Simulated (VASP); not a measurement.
Wanted: the native input for a VASP 6.6.1 run.

| Property | Result |
| --- | --- |
| Task | relaxation of cell and atoms |
| Functional | PBEsol |
| Potentials or basis | VASP PAW PBE potentials, release 64 (Co, Si) |
| Cutoff | 600 eV |
| k mesh | 12 × 12 × 12 |
| Occupations | gaussian, width 0.05 eV |
| Spin | no spin polarisation |
| Dipole correction | no |
| Further INCAR settings | ALGO = Normal; EDIFF = 1e-07; IBRION = 2; EDIFFG = -0.005; NSW = 100; ISIF = 3 |

The structure of CoSi2 lies in POSCAR:

```
CoSi2
1.0
    0.0000000000      2.6850000000      2.6850000000
    2.6850000000      0.0000000000      2.6850000000
    2.6850000000      2.6850000000      0.0000000000
Co Si
1 2
Direct
    0.0000000000      0.0000000000      0.0000000000
    0.2500000000      0.2500000000      0.2500000000
    0.7500000000      0.7500000000      0.7500000000
```

One way to write it, as run:

INCAR

```
SYSTEM = CoSi2
PREC = Accurate
ENCUT = 600
EDIFF = 1E-7
ISMEAR = 0
SIGMA = 0.05
LREAL = .False.
LASPH = .True.
NELM = 60
ALGO = Normal
ISIF = 3
LWAVE = .False.
LCHARG = .False.
GGA = PS
IBRION = 2
NSW = 100
EDIFFG = -0.005
```

KPOINTS

```
regular mesh
0
Gamma
  12 12 12
  0 0 0
```

Potentials or basis: VASP PAW PBE potentials, release 64 (Co, Si).

Launch:

```bash
$ cat potpaw_PBE.64/Co/POTCAR potpaw_PBE.64/Si/POTCAR > POTCAR
$ mpirun -np 1 vasp_std > vasp.out
```

It gave:

| Property | Result |
| --- | --- |
| Relaxed volume | 12.50 Å³/atom |
| Relaxed cell | a = 3.757 Å, b = 3.757 Å, c = 3.757 Å, α = 60.00°, β = 60.00°, γ = 60.00° |
| Space group after relaxing (to 0.1 Å) | Fm-3m (No. 225) |
| Energy gained by relaxing | 7.6 meV/atom |
| Ionic steps | 3 |
| Pressure after relaxing | -0.1 GPa |
| Band gap on the k mesh | zero (an odd number of electrons rules out a gap without spin polarisation) |

Caveat: the PAW data sets were made with another functional, which shifts forces and pressure a little; the run has no spin polarisation.

Run time: 2.5 min on 1 thread of Intel Xeon 8259CL (shared host), peak memory 0.21 GiB.
